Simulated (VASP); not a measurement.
# TaH4 (I4/mmm) in VASP: a series of runs, part 2 of 2

VASP 6.6.1.

## 3. Single point, PBE

This run uses another cell than the first one, of 6.13 Å³/atom.

INCAR

```
ALGO = Normal
EDIFF = 1E-6
ENCUT = 500
GGA = PE
GGA_COMPAT = False
ISIF = 2
ISMEAR = 0
LASPH = True
LCHARG = False
LREAL = False
LWAVE = False
NBANDS = 16
NELM = 120
PREC = Accurate
SIGMA = 0.15
```

KPOINTS

```
k-points
0
Gamma
  5 5 5
```

POSCAR

```
TaH4
1.0
   -1.3887722146      1.3887722146      3.9708275548
    1.3887722146     -1.3887722146      3.9708275548
    1.3887722146      1.3887722146     -3.9708275548
Ta H
1 4
Direct
    0.0000000000      0.0000000000      0.0000000000
    0.6028780818      0.6028780818      0.0000000000
    0.3971219182      0.3971219182      0.0000000000
    0.2500000000      0.7500000000      0.5000000000
    0.7500000000      0.2500000000      0.5000000000
```

Potentials or basis: VASP PAW PBE potentials, release 64 (Ta_pv, H).

Started as:

```sh
> cat potpaw_PBE.64/Ta_pv/POTCAR potpaw_PBE.64/H/POTCAR > POTCAR
> mpirun -np 1 vasp_std > vasp.out
```

OUTCAR:

```text
EDIFF = 1E-6
   ENCUT = 500
   GGA = PE
   ISIF = 2
   ISMEAR = 0
   LASPH = True
   LREAL = False
   NELM = 120
   PREC = Accurate

 ion  position               nearest neighbor table
   1  0.000  0.000  0.000-   2 2.13   2 2.13   2 2.13   3 2.13   2 2.13   3 2.13   3 2.13   3 2.13

   2  0.603  0.603  0.000-   1 2.13   1 2.13   1 2.13   1 2.13
   3  0.397  0.397  0.000-   1 2.13   1 2.13   1 2.13   1 2.13
   4  0.250  0.750  0.500-
   5  0.750  0.250  0.500-

  LATTYP: Found a body centered tetragonal cell.
 ALAT       =     2.7775444292
 C/A-ratio  =     2.8592360310

  Lattice vectors:

 A1 = (  -1.3887722146,   1.3887722146,   3.9708275548)
 A2 = (   1.3887722146,  -1.3887722146,   3.9708275548)
 A3 = (   1.3887722146,   1.3887722146,  -3.9708275548)

Analysis of symmetry for initial positions (statically):
=====================================================================
 Subroutine PRICEL returns:
 Original cell was already a primitive cell.

 Routine SETGRP: Setting up the symmetry group for a
 body centered tetragonal supercell.

 Subroutine GETGRP returns: Found 16 space group operations
 (whereof 16 operations were pure point group operations)
 out of a pool of 16 trial point group operations.

The static configuration has the point symmetry D_4h.

Analysis of symmetry for dynamics (positions and initial velocities):
=====================================================================
 Subroutine PRICEL returns:
 Original cell was already a primitive cell.

 Routine SETGRP: Setting up the symmetry group for a
 body centered tetragonal supercell.

 Subroutine GETGRP returns: Found 16 space group operations
 (whereof 16 operations were pure point group operations)
 out of a pool of 16 trial point group operations.

The dynamic configuration has the point symmetry D_4h.

 Subroutine INISYM returns: Found 16 space group operations
[... 117 lines left out ...]
  volume/ion in A,a.u.               =       6.13        41.35
  Fermi-wavevector in a.u.,A,eV,Ry     =   1.290340  2.438389 22.653399  1.664978
  Thomas-Fermi vector in A             =   2.422178
   LORBIT       =      0    0 simple, 1 ext, 2 COOP (PROOUT), +10 PAW based schemes
   GGA     = PE    functional components
   LHFCALC =     F    Hartree Fock is set to
   AEXX    =    0.0000 exact exchange contribution
   IVDW    =     0    specifies the selected vdW correction
   LEPSILON=     F    determine dielectric tensor
   LRPA    =     F    only Hartree local field effects (RPA)
 non-spin polarized calculation
 Gauss-broadening in eV      SIGMA  =   0.15
  energy-cutoff  :      500.00
  volume of cell :       30.63
 maximum number of plane-waves:       784
   NGX = 17   NGY = 17   NGZ = 17

 number of electron      15.0000000 magnetization

 Free energy of the ion-electron system (eV)
  ---------------------------------------------------
  ext. energy  EPLUGINS =         0.00000000
  ---------------------------------------------------
  free energy    TOTEN  =       -22.10439161 eV

  energy without entropy =      -22.08181924  energy(sigma->0) =      -22.09310543

 E-fermi :   4.7124     XC(G=0): -11.7655

 val. band max:        4.6969816370   @ k =   0.4000   0.2000  -0.0000
 cond. band min:       4.7306485216   @ k =   0.4000   0.4000  -0.0000
 fundamental gap:      0.0336668846
 Fermi energy:         4.7124374079

 k-point     1 :       0.0000    0.0000    0.0000
  band No.  band energies     occupation
      1     -30.2504      2.00000
      2     -29.6853      2.00000
      3     -29.6853      2.00000
      4      -7.8485      2.00000
      5      -1.2238      2.00000
      6       1.5333      2.00000
[... 319 lines left out ...]
      3     -29.6864      2.00000
      4      -6.2673      2.00000
      5      -4.3451      2.00000
      6       1.1929      2.00000
[... 8 lines left out ...]
     15      15.5339      0.00000
     16      18.2362      0.00000

------------------------ aborting loop because EDIFF is reached ----------------------------------------

  FORCE on cell =-STRESS in cart. coord.  units (eV):
  Direction    XX          YY          ZZ          XY          YZ          ZX
  --------------------------------------------------------------------------------------
  -------------------------------------------------------------------------------------
  Total       -0.0214838     -0.0214838     -0.0799289      0.0000000     -0.0000000      0.0000000
  in kB       -1.1236174     -1.1236174     -4.1803356      0.0000000     -0.0000000      0.0000000
  external PRESSURE =      -2.1425235 kB  Pullay stress =       0.0000000 kB

 VOLUME and BASIS-vectors are now :
 -----------------------------------------------------------------------------
  energy-cutoff  :      500.00
  volume of cell :       30.63
      direct lattice vectors                 reciprocal lattice vectors
    -1.388772215  1.388772215  3.970827555     0.000000000  0.360030245  0.125918336
     1.388772215 -1.388772215  3.970827555     0.360030245  0.000000000  0.125918336
     1.388772215  1.388772215 -3.970827555     0.360030245  0.360030245  0.000000000

 POSITION                                       TOTAL-FORCE (eV/Angst)
 -----------------------------------------------------------------------------------
      0.00000      0.00000      0.00000         0.000000      0.000000     -0.000000
      0.00000      0.00000      4.78785        -0.000000     -0.000000      0.021085
      0.00000      0.00000      3.15381         0.000000      0.000000     -0.021085
      1.38877      0.00000      1.98541         0.000000      0.000000     -0.000000
      0.00000      1.38877      1.98541         0.000000      0.000000      0.000000
 -----------------------------------------------------------------------------------
    total drift:                                0.000000     -0.000000     -0.000000

  FREE ENERGIE OF THE ION-ELECTRON SYSTEM (eV)
  ---------------------------------------------------
  free  energy   TOTEN  =       -22.1043916114 eV

  energy  without entropy=      -22.0818192438  energy(sigma->0) =      -22.09310543
```

OSZICAR:

```text
N       E                     dE             d eps       ncg     rms          rms(c)
DAV:   1     0.734001672363E+02    0.73400E+02   -0.71596E+03   576   0.848E+02
DAV:   2    -0.216358259088E+02   -0.95036E+02   -0.90428E+02   696   0.241E+02
DAV:   3    -0.235777991757E+02   -0.19420E+01   -0.19325E+01   728   0.320E+01
DAV:   4    -0.235846196161E+02   -0.68204E-02   -0.68200E-02   680   0.210E+00
DAV:   5    -0.235846673334E+02   -0.47717E-04   -0.47717E-04   760   0.155E-01    0.167E+01
DAV:   6    -0.221715816792E+02    0.14131E+01   -0.15792E+00   688   0.113E+01    0.704E+00
DAV:   7    -0.221124734964E+02    0.59108E-01   -0.25983E-01   704   0.324E+00    0.300E+00
DAV:   8    -0.221059639675E+02    0.65095E-02   -0.30770E-02   664   0.118E+00    0.691E-01
DAV:   9    -0.221052918748E+02    0.67209E-03   -0.76766E-03   704   0.738E-01    0.212E-01
DAV:  10    -0.221043846276E+02    0.90725E-03   -0.13851E-03   680   0.323E-01    0.426E-02
DAV:  11    -0.221044324885E+02   -0.47861E-04   -0.14953E-04   688   0.868E-02    0.379E-02
DAV:  12    -0.221043917835E+02    0.40705E-04   -0.61950E-05   656   0.670E-02    0.732E-03
DAV:  13    -0.221043916114E+02    0.17206E-06   -0.34976E-06   648   0.127E-02
   1 F= -.22104392E+02 E0= -.22093105E+02  d E =-.225724E-01
```

Run time: 12 s. Hardware: 1 thread of Intel Xeon (Emerald Rapids), shared host; peak memory 0.18 GiB.

What came out:

```
Free energy            : -22.1044 eV
Pressure               : -0.2 GPa
Largest force          : 0.021 eV/Å
Band gap on the k mesh : zero (an odd number of electrons rules out a gap without spin polarisation)
```

Forces in eV/Å, atoms in the order of the input:
```
Ta   0.000  0.000  0.000
H    0.000  0.000  0.021
H    0.000  0.000 -0.021
H    0.000  0.000  0.000
H    0.000  0.000  0.000
```

Caveat: the k points lie up to 0.48 Å⁻¹ apart, too coarse for converged energies and pressures of a metal; spin-orbit coupling is left out, which moves the levels of the heavy elements; an odd number of electrons without spin polarisation forces a metal; a magnetic or distorted state may lie lower.

## 4. Single point, PBE

This run uses another cell than the first one, of 8.91 Å³/atom.

INCAR

```
PREC = Accurate
ENCUT = 500
EDIFF = 1E-6
ISMEAR = 0
SIGMA = 0.1
LREAL = F
LASPH = T
NELM = 120
ALGO = Normal
ISIF = 2
LWAVE = F
LCHARG = F
GGA = PE
NBANDS = 16
GGA_COMPAT = F
```

KPOINTS

```
regular mesh
0
Gamma
  8 8 8
```

POSCAR

```
TaH4
1.0
   -1.5059489829      1.5059489829      4.9126680562
    1.5059489829     -1.5059489829      4.9126680562
    1.5059489829      1.5059489829     -4.9126680562
Ta H
1 4
Direct
    0.0000000000      0.0000000000      0.0000000000
    0.6201908907      0.1201908907      0.5000000000
    0.1201908907      0.6201908907      0.5000000000
    0.3798091093      0.8798091093      0.5000000000
    0.8798091093      0.3798091093      0.5000000000
```

Started as:

```sh
> cat potpaw_PBE.64/Ta_pv/POTCAR potpaw_PBE.64/H/POTCAR > POTCAR
> mpirun -np 1 vasp_std > vasp.out
```

Run time: 52 s. Hardware: 1 thread of Intel Xeon 8481C, shared host; peak memory 0.25 GiB.

It converged, with:

```
Free energy            : -24.5009 eV
Pressure               : 1.1 GPa
Largest force          : 0.021 eV/Å
Band gap on the k mesh : zero (an odd number of electrons rules out a gap without spin polarisation)
```

Forces in eV/Å, atoms in the order of the input:
```
Ta   0.000  0.000  0.000
H    0.000  0.000 -0.021
H    0.000  0.000 -0.021
H    0.000  0.000  0.021
H    0.000  0.000  0.021
```

Stress tensor (GPa, compression positive):
```
1.41 0.00 0.00
0.00 1.41 0.00
0.00 0.00 0.56
```

Levels at points of the mesh, in eV from the Fermi level:
```tsv
k point	band 4	band 5	band 6	band 7	band 8	band 9	band 10	band 11
(0.00, 0.00, 0.00)	-8.82	-4.34	-3.83	-1.48	2.23	2.23	2.24	4.40
(0.50, 0.00, 0.00)	-6.01	-5.16	-3.42	-1.41	0.16	1.92	2.74	6.35
(0.50, 0.50, 0.00)	-4.58	-4.23	-2.39	-2.08	-1.44	1.35	5.79	6.76
(0.50, 0.50, 0.50)	-8.30	-5.30	-4.41	-0.54	2.30	2.30	2.79	4.40
```

Caveat: spin-orbit coupling is left out, which moves the levels of the heavy elements; an odd number of electrons without spin polarisation forces a metal; a magnetic or distorted state may lie lower.

## 5. The runs side by side

```csv
cell,k mesh,smearing,gap on the mesh (eV),pressure (GPa),largest force (eV/Å)
"a = 3.763 Å, angles 122.8, 122.8, 85.3°, 5 atoms, atomic positions A",5 × 5 × 5,gaussian 0.15 eV,none,-0.2,-
"a = 4.430 Å, angles 143.5, 143.5, 52.6°, 5 atoms, atomic positions B",5 × 5 × 5,gaussian 0.15 eV,none,-0.2,0.02
"a = 5.354 Å, angles 147.3, 147.3, 46.9°, 5 atoms, atomic positions C",8 × 8 × 8,gaussian 0.1 eV,none,1.1,0.02
```

Alike in all rows: task single point; level PBE; potentials or basis VASP PAW PBE potentials, release 64 (Ta_pv, H); no spin polarisation; cutoff (eV) 500.

Caveats: some runs use coarse meshes; spin-orbit coupling is left out, which moves the levels of the heavy elements; an odd number of electrons without spin polarisation forces a metal; a magnetic or distorted state may lie lower.

Total energies depend on the potentials used, so only differences within one code and one set of settings carry meaning.

The gap in the log of VASP goes by the Fermi energy; the results here count the filled bands.